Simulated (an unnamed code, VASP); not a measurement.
# CdS: VASP beside the unnamed code

File POSCAR:

```
CdS
1.0
    4.2611695877      0.0000000000      0.0000000000
   -2.1305847939      3.6902811128      0.0000000000
    0.0000000000      0.0000000000      5.8041729400
Cd S
1 1
Direct
    0.0000000000      0.0000000000      0.4426919200
    0.6666666667      0.3333333333      0.4343080800
```

Contents of INCAR.step1:

```
ALGO = Normal
EDIFF = 1E-5
ENCUT = 520
GGA = PE
ISIF = 2
ISMEAR = -1
LASPH = T
LCHARG = F
LREAL = F
LWAVE = T
NBANDS = 16
NELM = 100
PREC = Accurate
SIGMA = 0.05
```

Contents of INCAR.step2:

```
AEXX = 0.25
ALGO = Normal
EDIFF = 1E-6
ENCUT = 520
GGA = PE
HFSCREEN = 0.6
ISIF = 2
ISMEAR = -1
ISTART = 1
LASPH = T
LCHARG = F
LHFCALC = T
LREAL = F
LWAVE = F
NBANDS = 16
NELM = 100
PREC = Accurate
PRECFOCK = Normal
SIGMA = 0.05
```

Contents of KPOINTS:

```
k-points
0
Gamma
  4 4 3
```

input.yaml

```yaml
crystal:
  lattice:
    - [4.2611695877, 0.0, 0.0]
    - [-2.1305847939, 3.6902811128, 0.0]
    - [0.0, 0.0, 5.80417294]
  atoms:
    - { symbol: Cd, position: [0.0, 0.0, 0.44269192] }
    - { symbol: S, position: [0.6666666667, 0.3333333333, 0.43430808] }
hamiltonian:
  xc: { exchange: pbe, correlation: pbe, exx: { coeff: 0.25, omega: 0.6 } }
  pseudopotentials: { kind: paw }
kpoints:
  mp_grid: { grid: [4, 4, 3] }
scf:
  occupations: { method: fermi_dirac, width: 0.05 }
output:
  forces: true
  stress: true
  eigenvalues: true
  write_density: true
  write_potential: true
  elf: true
  volumetric_format: npy
```

Alike in both runs: task single point; functional PBE-based screened hybrid with a share of 0.25 of exact exchange and HFSCREEN = 0.6; k mesh 4 × 4 × 3; occupations fermi-dirac, width 0.05 eV; no spin polarisation.

|  | VASP | unnamed code |
| --- | --- | --- |
| version | VASP 6.6.1 | unnamed code |
| potentials or method | VASP PAW PBE potentials, release 64 (Cd, S) | unnamed-code PAW |
| plane-wave cutoff (eV) | 520 | 420 |
| valence electrons in the cell | 18 | 26 |

|  | VASP | unnamed code | unnamed code less VASP |
| --- | --- | --- | --- |
| gap on the k mesh at the Fermi level (eV) | 1.88 | 1.87 | -0.003 |
| least direct gap on the mesh (eV) | 1.88 | 1.88 | -0.003 |
| pressure (GPa) | -0.2 | -0.4 | -0.17 |
| traceless stress, the component that is largest in VASP (GPa) | 0.26 | 0.43 | +0.176 |
| rms of the force components (eV/Å) | 0.004 | 0.006 | +0.0016 |

VASP's potentials were made for PBE, not for PBE-based screened hybrid. Atom by atom the forces differ by 0.002 eV/Å (rms over components). VASP's potentials hold 18 valence electrons a cell and the unnamed code's 26, so a difference there can come from the potentials and not from the codes.

The k mesh is coarse, so the values compare programs but aren't converged. Noted on the unnamed code's run: odd divisions of the mesh miss points on the zone boundary, where band edges often lie, so the gap on the mesh can be too wide.

How long it took:

- unnamed code: 33 s of wall time on 2 threads of an Intel Xeon at 2.7 GHz, started by `dft run input.yaml --threads 2 --pin off --max-ram 5632MiB --backend cpu --events-out ev --progress --plain --runs-dir out`.

Each run was timed once on a shared host, so it is rough. A time includes anything else that the run computed. The unnamed code was a development build. These times show the scale of the cost.
